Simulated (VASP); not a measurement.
## Cr: relaxation of cell and atoms with PBEsol

Crystal: Cr.

```
Cr
1.0
     2.30567    0.00000    0.00000
     0.00000    2.30567    0.00000
     0.00000    0.00000    2.30567
Cr
1
Direct
  0.00000 0.00000 0.00000
```

```yaml
Program: VASP 6.6.1
Task: relaxation of cell and atoms
Functional: PBEsol
Potentials_or_basis: VASP PAW PBE potentials, release 64 (Cr_pv)
Cutoff: 600 eV
k_mesh: 18 × 18 × 18
Occupations: gaussian, width 0.1 eV
Spin: no spin polarisation
Dipole_correction: no
Further_INCAR_settings: ALGO = Normal; EDIFF = 1e-06; IBRION = 2; EDIFFG = -0.01; NSW = 80; ISIF = 3
```

| Property | Result |
| --- | --- |
| Pressure after relaxing | 0.1 GPa |
| Band gap on the k mesh | zero (band 6 reaches 11.15 eV, above the bottom of band 7 at 9.42 eV) |

Final structure:
```yaml
crystal:
  lattice:
    - [2.30567, 0.00000, 0.00000]
    - [0.00000, 2.30567, 0.00000]
    - [0.00000, 0.00000, 2.30567]
  atoms:
    - { symbol: Cr, position: [0.00000, 0.00000, 0.00000] }
```

Levels at points of the mesh, in eV from the Fermi level:
| k point | band 4 | band 5 | band 6 | band 7 | band 8 | band 9 |
| --- | --- | --- | --- | --- | --- | --- |
| (0.00, 0.00, 0.00) | -7.56 | -3.38 | -3.38 | 2.57 | 2.57 | 2.57 |
| (0.50, 0.00, 0.00) | -3.21 | -2.57 | -0.72 | 0.48 | 0.48 | 2.76 |
| (0.50, 0.50, 0.00) | -4.88 | -1.76 | 0.93 | 0.93 | 3.98 | 6.40 |
| (0.50, 0.50, 0.50) | -3.17 | -3.17 | -3.17 | 4.09 | 4.09 | 7.52 |

It took 18 s on 1 thread of Intel(R) Xeon(R) Platinum 8375C CPU @ 2.90GHz (Ice Lake), on a shared host, peak memory 0.15 GiB.

Caveat: the relaxation stopped at its first step, so nothing moved; the PAW data sets were made with another functional, which shifts forces and pressure a little; the run has no spin polarisation. Spin polarisation is off, so any magnetic state and its effect on volume and gap are missing.
